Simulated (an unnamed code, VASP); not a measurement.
## Ag: VASP beside the unnamed code

File INCAR:

```
ALGO = Fast
EDIFF = 1E-6
ENCUT = 520
GGA = PE
ISIF = 2
ISMEAR = -1
LASPH = True
LCHARG = True
LELF = True
LREAL = False
LVHAR = True
LWAVE = False
NBANDS = 24
NELM = 80
PREC = Accurate
SIGMA = 0.05
```

The input KPOINTS:

```
k-points
0
Gamma
  10 10 10
```

Contents of POSCAR:

```
Ag
1.0
    1.4531386801      0.8389700082      7.1072779285
   -1.4531386801      0.8389700082      7.1072779285
    0.0000000000     -1.6779400162      7.1072779285
Ag
3
Direct
    0.2222810000      0.2222810000      0.2222810000
    0.7777190000      0.7777190000      0.7777190000
    0.0000000000      0.0000000000      0.0000000000
```

The input input.yaml:

```yaml
crystal:
  lattice:
    - [1.4531386801, 0.8389700082, 7.1072779285]
    - [-1.4531386801, 0.8389700082, 7.1072779285]
    - [0.0, -1.6779400162, 7.1072779285]
  atoms:
    - { symbol: Ag, position: [0.222281, 0.222281, 0.222281] }
    - { symbol: Ag, position: [0.777719, 0.777719, 0.777719] }
    - { symbol: Ag, position: [0.0, 0.0, 0.0] }
hamiltonian:
  xc: pbe
  pseudopotentials: { kind: paw }
kpoints:
  mp_grid: { grid: [10, 10, 10] }
scf:
  occupations: { method: fermi_dirac, width: 0.05 }
output:
  forces: true
  stress: true
  eigenvalues: true
  write_density: true
  write_potential: true
  elf: true
  volumetric_format: npy
```

Alike in both runs: task single point; functional PBE; k mesh 10 × 10 × 10; occupations fermi-dirac, width 0.05 eV; no spin polarisation.

|  | VASP | unnamed code |
| --- | --- | --- |
| version | VASP 6.6.1 | unnamed code |
| potentials or method | VASP PAW PBE potentials, release 64 (Ag) | unnamed-code PAW |
| plane-wave cutoff (eV) | 520 | 420 |
| valence electrons in the cell | 33 | 57 |

```tsv
	VASP	unnamed code	unnamed code less VASP
gap on the k mesh at the Fermi level (eV)	none	none	-
pressure (GPa)	3.2	3.3	+0.10
traceless stress, the component that is largest in VASP (GPa)	-0.37	-0.36	+0.001
```

A gap of «none» marks a metal or a gap that the smearing closes. VASP's potentials hold 33 valence electrons a cell and the unnamed code's 57, so a difference there can come from the potentials and not from the codes.

How long it took:

- unnamed code: 6.3 s of wall time on 2 threads of an Arm Neoverse V1, started by `dft run input.yaml --threads 2 --pin off --max-ram 5120MiB --backend cpu --events-out ev --progress --plain --runs-dir out`.

Each run was timed once on a host shared with other jobs, which can slow it. A run may also have computed things that aren't shown. The unnamed code was a development build.
